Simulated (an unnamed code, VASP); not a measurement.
**AlNi3 in VASP and in the unnamed code**

INCAR

```
PREC = Accurate ; ENCUT = 520
EDIFF = 1E-6 ; ISMEAR = 0
SIGMA = 0.15 ; LREAL = F
LASPH = T ; NELM = 80
ALGO = Fast ; ISIF = 2
LWAVE = F ; LCHARG = F
GGA = PS ; NBANDS = 24
```

KPOINTS

```
regular mesh
0
Gamma
  14 14 14
```

The input POSCAR:

```
AlNi3
1.0
   -0.0659418998      2.7047261579      2.7047261579
    2.7047261579     -0.0659418998      2.7047261579
    2.7047261579      2.7047261579     -0.0659418998
Al Ni
1 3
Direct
    0.5000000000      0.5000000000      0.5000000000
    0.2500000000      0.2500000000      0.2500000000
    0.0000000000      0.0000000000      0.0000000000
    0.7500000000      0.7500000000      0.7500000000
```

Input for the unnamed code:

```yaml
crystal:
  lattice:
    - [-0.0659418998, 2.7047261579, 2.7047261579]
    - [2.7047261579, -0.0659418998, 2.7047261579]
    - [2.7047261579, 2.7047261579, -0.0659418998]
  atoms:
    - { symbol: Al, position: [0.5, 0.5, 0.5] }
    - { symbol: Ni, position: [0.25, 0.25, 0.25] }
    - { symbol: Ni, position: [0.0, 0.0, 0.0] }
    - { symbol: Ni, position: [0.75, 0.75, 0.75] }
basis:
  ecutwfc: 520.0
kpoints:
  mp_grid: { grid: [14, 14, 14] }
hamiltonian:
  xc: pbesol
  pseudopotentials: { kind: paw, paw: { folder: soft_1 } }
scf:
  occupations: { method: gaussian, width: 0.15 }
output:
  forces: true
  stress: true
  eigenvalues: true
```

Alike in both runs: task single point; functional PBEsol; k mesh 14 × 14 × 14; occupations gaussian, width 0.15 eV; no spin polarisation.

|  | VASP | unnamed code |
| --- | --- | --- |
| version | VASP 6.6.1 | unnamed code |
| potentials or method | VASP PAW PBE potentials, release 64 (Al, Ni) | scalar-relativistic, plane waves, PAW |
| plane-wave cutoff (eV) | 520 | 520 |
| valence electrons in the cell | 33 | 57 |

The unnamed code gave:

- gap on the k mesh at the Fermi level (eV): none
- pressure (GPa): 15.9
- traceless stress, the component that is largest in VASP (GPa): 4.93
- rms of the force components (eV/Å): 0.028

**Question.** Which values does VASP return?

**Answer.** gap on the k mesh at the Fermi level (eV): none; pressure (GPa): 15.8; traceless stress, the component that is largest in VASP (GPa): 4.89; rms of the force components (eV/Å): 0.026.

VASP's potentials were made for PBE, not for PBEsol, and the unnamed code warns of the same on its side. Atom by atom the forces differ by 0.003 eV/Å (rms over components). A gap of «none» marks a metal or a gap that the smearing closes. With one functional, cell and mesh, what is left measures potentials, basis and numerics. VASP's potentials hold 33 valence electrons a cell and the unnamed code's 57, so a difference there can come from the potentials and not from the codes.

Cost of the runs:

- unnamed code: 5.5 s of wall time on 4 threads of an AMD EPYC 7R43 (Zen 3), started by `dft run input.yaml --threads 4 --pin off --max-ram 8192MiB --backend cpu --events-out ev --progress --plain --runs-dir out`.

Each time is that of a single run on a host shared with other jobs, which can slow it. A run may also have computed things that aren't shown. The unnamed code was a development build.
